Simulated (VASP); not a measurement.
# SbHAu (P4/nmm) in VASP: single point with r2SCAN

Aim: the single point of SbHAu with r2SCAN.

Everything below comes from runs of VASP 6.6.1. Logs are shortened: lines on timing, memory, paths and dates and some standing lists are left out, and cuts for length are marked.

## 1. The cell of the first run

Symmetry: P4/nmm, No. 129, tetragonal system. Conventional cell: a = 3.649 Å, b = 3.649 Å, c = 8.015 Å, α = 90.00°, β = 90.00°, γ = 90.00°. Sb (site symmetry 4mm) has 4 H at 2.23 Å and 4 Au at 2.90 Å within 2.9 Å. Within 2.9 Å of H (site symmetry -4m2) lie 4 Sb at 2.23 Å and 4 H at 2.58 Å. Within 3.9 Å of Au (site symmetry 4mm) lie 5 Sb at 2.90 to 3.89 Å and 4 H at 3.18 Å and 8 Au at 3.65 to 3.81 Å.

## 2. Single point, r2SCAN

File POSCAR:

```
SbHAu
1.0
    3.6494900000      0.0000000000      0.0000000000
    0.0000000000      3.6494900000      0.0000000000
    0.0000000000      0.0000000000      8.0152510000
Sb H Au
2 2 2
Direct
    0.0000000000      0.5000000000      0.1600000000
    0.5000000000      0.0000000000      0.8400000000
    0.0000000000      0.0000000000      0.0000000000
    0.5000000000      0.5000000000      0.0000000000
    0.0000000000      0.5000000000      0.6750000000
    0.5000000000      0.0000000000      0.3250000000
```

File INCAR.step1:

```
SYSTEM = SbHAu
PREC     = Accurate       ! precision mode
ENCUT    = 550            ! plane-wave cutoff, eV
ISMEAR   = -1             ! smearing method
SIGMA    = 0.021          ! smearing width, eV
LREAL    = .FALSE.        ! projectors in reciprocal space
LASPH    = .TRUE.         ! aspherical terms in the spheres
NELM     = 120            ! most SCF steps
NBANDS   = 26             ! bands
GGA      = PE             ! functional
ALGO     = Normal         ! electronic algorithm
EDIFF    = 1E-5           ! SCF threshold, eV
LWAVE    = .TRUE.         ! write WAVECAR
LCHARG   = .FALSE.        ! write CHGCAR
GGA_COMPAT= .FALSE.
```

File INCAR.step2:

```
SYSTEM = SbHAu
PREC     = Accurate       ! precision mode
ENCUT    = 550            ! plane-wave cutoff, eV
EDIFF    = 1E-6           ! SCF threshold, eV
ISMEAR   = -1             ! smearing method
SIGMA    = 0.021          ! smearing width, eV
LREAL    = .FALSE.        ! projectors in reciprocal space
LASPH    = .TRUE.         ! aspherical terms in the spheres
NELM     = 120            ! most SCF steps
ALGO     = Normal         ! electronic algorithm
ISIF     = 2              ! what is computed and relaxed
LWAVE    = .FALSE.        ! write WAVECAR
LCHARG   = .TRUE.         ! write CHGCAR
METAGGA  = R2SCAN         ! meta-GGA
LMIXTAU  = .TRUE.       
LELF     = .TRUE.         ! ELF
LVHAR    = .TRUE.       
NBANDS   = 26             ! bands
ISTART   = 1            
GGA_COMPAT= .FALSE.
```

File KPOINTS:

```
regular mesh
0
G
  7 7 3
  0 0 0
```

Potentials or basis: VASP PAW PBE potentials, release 64 (Sb, H, Au).

Started as:

```
cat potpaw_PBE.64/Sb/POTCAR potpaw_PBE.64/H/POTCAR potpaw_PBE.64/Au/POTCAR > POTCAR
cp INCAR.step1 INCAR
mpirun -np 1 vasp_std > vasp.out
cp INCAR.step2 INCAR
mpirun -np 1 vasp_std > vasp.out
```

OUTCAR:

```text
SYSTEM = SbHAu
   PREC = Accurate
   ENCUT = 550
   EDIFF = 1E-6
   ISMEAR = -1
   LREAL = .FALSE.
   LASPH = .TRUE.
   NELM = 120
   ISIF = 2
   METAGGA = R2SCAN
   ISTART = 1

 ion  position               nearest neighbor table
   1  0.000  0.500  0.160-   3 2.23   4 2.23   3 2.23   4 2.23   6 2.90   6 2.90   6 2.90   6 2.90
                             2 3.64   2 3.64   2 3.64   2 3.64
   2  0.500  0.000  0.840-   3 2.23   4 2.23   4 2.23   3 2.23   5 2.90   5 2.90   5 2.90   5 2.90
                             1 3.64   1 3.64   1 3.64   1 3.64
   3  0.000  0.000  0.000-   1 2.23   2 2.23   1 2.23   2 2.23
   4  0.500  0.500  0.000-   1 2.23   2 2.23   2 2.23   1 2.23
   5  0.000  0.500  0.675-   2 2.90   2 2.90   2 2.90   2 2.90
   6  0.500  0.000  0.325-   1 2.90   1 2.90   1 2.90   1 2.90

  LATTYP: Found a simple tetragonal cell.
 ALAT       =     3.6494900000
 C/A-ratio  =     2.1962660536

  Lattice vectors:

 A1 = (   3.6494900000,   0.0000000000,   0.0000000000)
 A2 = (   0.0000000000,   3.6494900000,   0.0000000000)
 A3 = (   0.0000000000,   0.0000000000,   8.0152510000)

Analysis of symmetry for initial positions (statically):
=====================================================================
 Subroutine PRICEL returns:
 Original cell was already a primitive cell.

 Routine SETGRP: Setting up the symmetry group for a
 simple tetragonal supercell.

 Subroutine GETGRP returns: Found 16 space group operations
 (whereof  8 operations were pure point group operations)
 out of a pool of 16 trial point group operations.

The static configuration has the point symmetry D_2d.
 The point group associated with its full space group is D_4h.

Analysis of symmetry for dynamics (positions and initial velocities):
=====================================================================
 Subroutine PRICEL returns:
 Original cell was already a primitive cell.

 Routine SETGRP: Setting up the symmetry group for a
 simple tetragonal supercell.

 Subroutine GETGRP returns: Found 16 space group operations
 (whereof  8 operations were pure point group operations)
 out of a pool of 16 trial point group operations.

The dynamic configuration has the point symmetry D_2d.
 The point group associated with its full space group is D_4h.

 Subroutine INISYM returns: Found 16 space group operations
 (whereof  8 operations are pure point group operations),
 and found     1 'primitive' translations

----------------------------------------------------------------------------------------

                                     Primitive cell

  volume of cell :     106.7533

  direct lattice vectors                    reciprocal lattice vectors
     3.649490000  0.000000000  0.000000000     0.274010889  0.000000000  0.000000000
     0.000000000  3.649490000  0.000000000     0.000000000  0.274010889  0.000000000
     0.000000000  0.000000000  8.015251000     0.000000000  0.000000000  0.124762157

  length of vectors
     3.649490000  3.649490000  8.015251000     0.274010889  0.274010889  0.124762157

  position of ions in fractional coordinates (direct lattice)
     0.000000000  0.500000000  0.160000000
     0.500000000  0.000000000  0.840000000
     0.000000000  0.000000000  0.000000000
     0.500000000  0.500000000  0.000000000
     0.000000000  0.500000000  0.675000000
     0.500000000  0.000000000  0.325000000

  ion indices of the primitive-cell ions
   primitive index   ion index
                 1           1
                 2           2
                 3           3
                 4           4
                 5           5
                 6           6

----------------------------------------------------------------------------------------

 KPOINTS: regular mesh

Automatic generation of k-mesh.
 Grid dimensions read from file:
 generate k-points for:    7    7    3

 Generating k-lattice:

  Cartesian coordinates                     Fractional coordinates (reciprocal lattice)
     0.039144413  0.000000000  0.000000000     0.142857143  0.000000000  0.000000000
     0.000000000  0.039144413  0.000000000     0.000000000  0.142857143  0.000000000
     0.000000000  0.000000000  0.041587386     0.000000000  0.000000000  0.333333333

  Length of vectors
     0.039144413  0.039144413  0.041587386

  Shift w.r.t. Gamma in fractional coordinates (k-lattice)
     0.000000000  0.000000000  0.000000000

 Subroutine IBZKPT returns following result:
 ===========================================

 Found     20 irreducible k-points:

 Following reciprocal coordinates:
            Coordinates               Weight
  0.000000  0.000000  0.000000      1.000000
  0.142857  0.000000  0.000000      4.000000
  0.285714  0.000000  0.000000      4.000000
  0.428571  0.000000  0.000000      4.000000
  0.142857  0.142857  0.000000      4.000000
  0.285714  0.142857  0.000000      8.000000
[... 12 lines left out ...]
  0.428571  0.285714  0.333333     16.000000
  0.428571  0.428571  0.333333      8.000000
   k-points           NKPTS =     20   k-points in BZ     NKDIM =     20   number of bands    NBANDS=     26
   number of dos      NEDOS =    301   number of ions     NIONS =      6
   total plane-waves  NPLWV =  50176
   dimension x,y,z NGX =    28 NGY =   28 NGZ =   64
   dimension x,y,z NGXF=    56 NGYF=   56 NGZF=  128
   ions per type =               2   2   2
   NGX,Y,Z   is equivalent  to a cutoff of  12.75, 12.75, 13.27 a.u.
   NGXF,Y,Z  is equivalent  to a cutoff of  25.51, 25.51, 26.55 a.u.
 SYSTEM =  SbHAu
   PREC   = accura    normal or accurate (medium, high low for compatibility)
   ISTART =      1    job   : 0-new  1-cont  2-samecut
   ICHARG =      0    charge: 1-file 2-atom 10-const
   ISPIN  =      1    spin polarized calculation?
   LNONCOLLINEAR =      F non collinear calculations
   LSORBIT =      F    spin-orbit coupling
   LASPH  =      T    aspherical Exc in radial PAW
   ENCUT  =  550.0 eV  40.42 Ry    6.36 a.u.   6.98  6.98 15.33*2*pi/ulx,y,z
   NELM   =    120;   NELMIN=  2; NELMDL=  0     # of ELM steps
   EDIFF  = 0.1E-05   stopping-criterion for ELM
   LREAL  =      F    real-space projection
   EDIFFG = 0.1E-04   stopping-criterion for IOM
   NSW    =      0    number of steps for IOM
   IBRION =     -1    ionic relax: 0-MD 1-quasi-New 2-CG
   NFREE  =      0    steps in history (QN), initial steepest desc. (CG)
   ISIF   =      2    stress and relaxation
   ISYM   =      2    0-nonsym 1-usesym 2-fastsym
   POTIM  = 0.5000    time-step for ionic-motion
   TEBEG  =    0.0;   TEEND  =   0.0 temperature during run
   PSTRESS=    0.0 pullay stress
   NELECT =      34.0000    total number of electrons
   NUPDOWN=      -1.0000    fix difference up-down
   EMIN   =  10.00;   EMAX   =-10.00  energy-range for DOS
   EFERMI =   0.00;   METHOD = LEGACY
   ISMEAR =    -1;   SIGMA  =   0.02  broadening in eV -4-tet -1-fermi 0-gaus
   EFERMI_NEDOS =   21; number of points for ismear=-14 and -15
   IALGO  =     38    algorithm
   IMIX   =      4    mixing-type and parameters
     AMIX     =   0.40;   BMIX     =  1.00
     AMIX_MAG =   1.60;   BMIX_MAG =  1.00
  volume/ion in A,a.u.               =      17.79       120.07
  Fermi-wavevector in a.u.,A,eV,Ry     =   1.117997  2.112708 17.006158  1.249917
  Thomas-Fermi vector in A             =   2.254624
   LORBIT       =      0    0 simple, 1 ext, 2 COOP (PROOUT), +10 PAW based schemes
   METAGGA = R2SCAN    functional components
   LHFCALC =     F    Hartree Fock is set to
   AEXX    =    0.0000 exact exchange contribution
   IVDW    =     0    specifies the selected vdW correction
   LEPSILON=     F    determine dielectric tensor
   LRPA    =     F    only Hartree local field effects (RPA)
 non-spin polarized calculation
  energy-cutoff  :      550.00
  volume of cell :      106.75
 maximum number of plane-waves:      3141
 NGX is ok and might be reduce to    28

 number of electron      33.9999999 magnetization

 Free energy of the ion-electron system (eV)
  ---------------------------------------------------
  ext. energy  EPLUGINS =         0.00000000
  ---------------------------------------------------
  free energy    TOTEN  =      -156.15420110 eV

  energy without entropy =     -156.14662845  energy(sigma->0) =     -156.15041478

 E-fermi :   6.7816     XC(G=0): -10.9975

 val. band max:        6.7634758332   @ k =   0.4286   0.1429   0.3333
 cond. band min:       6.7872597725   @ k =   0.2857   0.1429   0.3333
 fundamental gap:      0.0237839393
 Fermi energy:         6.7816070442

 k-point     1 :       0.0000    0.0000    0.0000
  band No.  band energies     occupation
      1      -6.5851      2.00000
      2      -4.0191      2.00000
      3      -0.3639      2.00000
      4       1.8497      2.00000
      5       2.0831      2.00000
      6       2.2278      2.00000
[... 18 lines left out ...]
     25      14.2025      0.00000
     26      14.4044      0.00000

 k-point     2 :       0.1429    0.0000    0.0000
  band No.  band energies     occupation
      1      -6.3558      2.00000
      2      -3.8425      2.00000
      3      -0.0908      2.00000
      4       1.5696      2.00000
      5       2.0198      2.00000
      6       2.2187      2.00000
[... 18 lines left out ...]
     25      14.4836      0.00000
     26      15.0574      0.00000

 k-point     3 :       0.2857    0.0000    0.0000
  band No.  band energies     occupation
      1      -5.6849      2.00000
      2      -3.4585      2.00000
      3       0.2757      2.00000
      4       0.6749      2.00000
      5       1.4477      2.00000
      6       2.3165      2.00000
[... 456 lines left out ...]
 k-point    19 :       0.4286    0.2857    0.3333
  band No.  band energies     occupation
      1      -3.8331      2.00000
      2      -2.9453      2.00000
      3      -0.3074      2.00000
      4       0.1343      2.00000
      5       1.6592      2.00000
      6       1.6824      2.00000
[... 18 lines left out ...]
     25      14.2067      0.00000
     26      15.1917      0.00000

 k-point    20 :       0.4286    0.4286    0.3333
  band No.  band energies     occupation
      1      -2.9827      2.00000
      2      -2.5054      2.00000
      3      -0.6311      2.00000
      4      -0.3742      2.00000
      5       1.5510      2.00000
      6       1.5770      2.00000
[... 18 lines left out ...]
     25      12.6900      0.00000
     26      13.8669      0.00000

------------------------ aborting loop because EDIFF is reached ----------------------------------------

  FORCE on cell =-STRESS in cart. coord.  units (eV):
  Direction    XX          YY          ZZ          XY          YZ          ZX
  --------------------------------------------------------------------------------------
  -------------------------------------------------------------------------------------
  Total       -1.8574213     -1.8574213      0.6957089      0.0000000      0.0000000      0.0000000
  in kB      -27.8765819    -27.8765819     10.4413508      0.0000000      0.0000000      0.0000000
  external PRESSURE =     -15.1039376 kB  Pullay stress =       0.0000000 kB

 VOLUME and BASIS-vectors are now :
 -----------------------------------------------------------------------------
  energy-cutoff  :      550.00
  volume of cell :      106.75
      direct lattice vectors                 reciprocal lattice vectors
     3.649490000  0.000000000  0.000000000     0.274010889  0.000000000  0.000000000
     0.000000000  3.649490000  0.000000000     0.000000000  0.274010889  0.000000000
     0.000000000  0.000000000  8.015251000     0.000000000  0.000000000  0.124762157

 POSITION                                       TOTAL-FORCE (eV/Angst)
 -----------------------------------------------------------------------------------
      0.00000      1.82475      1.28244         0.000000      0.000000      1.318936
      1.82475      0.00000      6.73281        -0.000000     -0.000000     -1.318936
      0.00000      0.00000      0.00000         0.000000      0.000000     -0.000000
      1.82475      1.82475      0.00000         0.000000      0.000000     -0.000000
      0.00000      1.82475      5.41029         0.000000     -0.000000     -0.284774
      1.82475      0.00000      2.60496        -0.000000      0.000000      0.284774
 -----------------------------------------------------------------------------------
    total drift:                                0.000000      0.000000     -0.000000

  FREE ENERGIE OF THE ION-ELECTRON SYSTEM (eV)
  ---------------------------------------------------
  free  energy   TOTEN  =      -156.1542011000 eV

  energy  without entropy=     -156.1466284544  energy(sigma->0) =     -156.15041478
```

Run time: 4.3 min. Hardware: 1 thread of Intel Xeon 8481C, shared host; peak memory 0.26 GiB.

Results:

```yaml
Free_energy: -156.1542 eV
Pressure: -1.5 GPa
Largest_force: 1.319 eV/Å
Band_gap_on_the_k_mesh: zero (bands 17 and 18 overlap by 1.94 eV)
```

Forces in eV/Å, atoms in the order of the input:
```
Sb   0.000  0.000  1.319
Sb   0.000  0.000 -1.319
H    0.000  0.000  0.000
H    0.000  0.000  0.000
Au   0.000  0.000 -0.285
Au   0.000  0.000  0.285
```

Levels at points of the mesh, in eV from the Fermi level:
| k point | band 13 | band 14 | band 15 | band 16 | band 17 | band 18 | band 19 | band 20 | band 21 | band 22 |
| --- | --- | --- | --- | --- | --- | --- | --- | --- | --- | --- |
| (0.00, 0.00, 0.00) | -3.77 | -2.44 | -1.12 | -0.25 | 0.03 | 0.03 | 2.04 | 2.04 | 4.91 | 5.18 |

Caveat: the PAW data sets were made with another functional, which shifts forces and pressure a little; spin-orbit coupling is left out, which moves the levels of the heavy elements.

The gap in the log of VASP goes by the Fermi energy; the results here count the filled bands.